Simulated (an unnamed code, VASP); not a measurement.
Two plane-wave programs on CdTe

The input INCAR:

```
SYSTEM = CdTe
ALGO = Fast
EDIFF = 1E-6
EDIFFG = -0.005
ENCUT = 600
GGA = PS
IBRION = 2
ISIF = 3
ISMEAR = 0
LASPH = .True.
LCHARG = .False.
LREAL = .False.
LWAVE = .False.
NELM = 80
NSW = 100
PREC = Accurate
SIGMA = 0.1
```

Contents of KPOINTS:

```
k-points
0
Gamma
  12 12 4
  0 0 0
```

The input POSCAR:

```
CdTe
1.0
    4.5325540000      0.0000000000      0.0000000000
   -2.2662770000      3.9253070000      0.0000000000
    0.0000000000      0.0000000000     11.1024460000
Cd Te
3 3
Direct
    0.0000000000      0.0000000000      0.0000000000
    0.3333333300      0.6666666700      0.3333333300
    0.6666666700      0.3333333300      0.6666666700
    0.6666666700      0.3333333300      0.1666666700
    0.0000000000      0.0000000000      0.5000000000
    0.3333333300      0.6666666700      0.8333333300
```

Input for the unnamed code:

```yaml
crystal:
  lattice:
    - [4.532554, 0.0, 0.0]
    - [-2.266277, 3.925307, 0.0]
    - [0.0, 0.0, 11.102446]
  atoms:
    - { symbol: Cd, position: [0.0, 0.0, 0.0] }
    - { symbol: Te, position: [0.66666667, 0.33333333, 0.16666667] }
    - { symbol: Cd, position: [0.33333333, 0.66666667, 0.33333333] }
    - { symbol: Te, position: [0.0, 0.0, 0.5] }
    - { symbol: Cd, position: [0.66666667, 0.33333333, 0.66666667] }
    - { symbol: Te, position: [0.33333333, 0.66666667, 0.83333333] }
basis:
  ecutwfc: 420
kpoints:
  mp_grid: { grid: [12, 12, 4] }
hamiltonian:
  xc: pbesol
scf:
  occupations: { method: gaussian, width: 0.1 }
output:
  forces: true
  stress: true
  eigenvalues: true
relax:
  adjacent_minimum: "off"
  f_tol: 0.005
  max_steps: 80
  cell: { stress_tol: 0.05 }
```

Alike in both runs: task relaxation of cell and atoms; functional PBEsol; k mesh 12 × 12 × 4; occupations gaussian, width 0.1 eV; no spin polarisation.

```csv
,VASP,unnamed code
version,VASP 6.6.1,unnamed code
potentials or method,"VASP PAW PBE potentials, release 64 (Cd, Te)","scalar-relativistic, plane waves, PAW"
plane-wave cutoff (eV),600,420
valence electrons in the cell,54,108
```

|  | VASP | unnamed code | unnamed code less VASP |
| --- | --- | --- | --- |
| gap on the k mesh at the Fermi level, each at its own relaxed structure (eV) | none | none | - |
| relaxed volume (Å³/atom) | 27.09 | 26.98 | -0.106 |

VASP's potentials were made for PBE, not for PBEsol. A gap of «none» marks a metal or a gap that the smearing closes. VASP's potentials hold 54 valence electrons a cell and the unnamed code's 108, so a difference there can come from the potentials and not from the codes.

Spin-orbit coupling is off throughout. Noted on VASP's run: the volume moved by over 15 %.

Time and hardware:

|  | unnamed code | VASP |
| --- | --- | --- |
| wall time | 167 s | not given |
| run on | 1 thread | 1 core |
| processor | Intel Xeon Platinum 8488C (Sapphire Rapids) | virtual AMD Turin |
| launch command | `dft run input.yaml --threads 1 --pin off --max-ram 2560MiB --backend cpu --events-out ev --progress --plain --runs-dir out` | `mpirun -np 1 vasp_std > vasp.out` |

Each run was timed once on a shared host, so it is rough. The unnamed code's time covers its whole relaxation, of 6 steps. The unnamed code was a development build. These times show the scale of the cost.
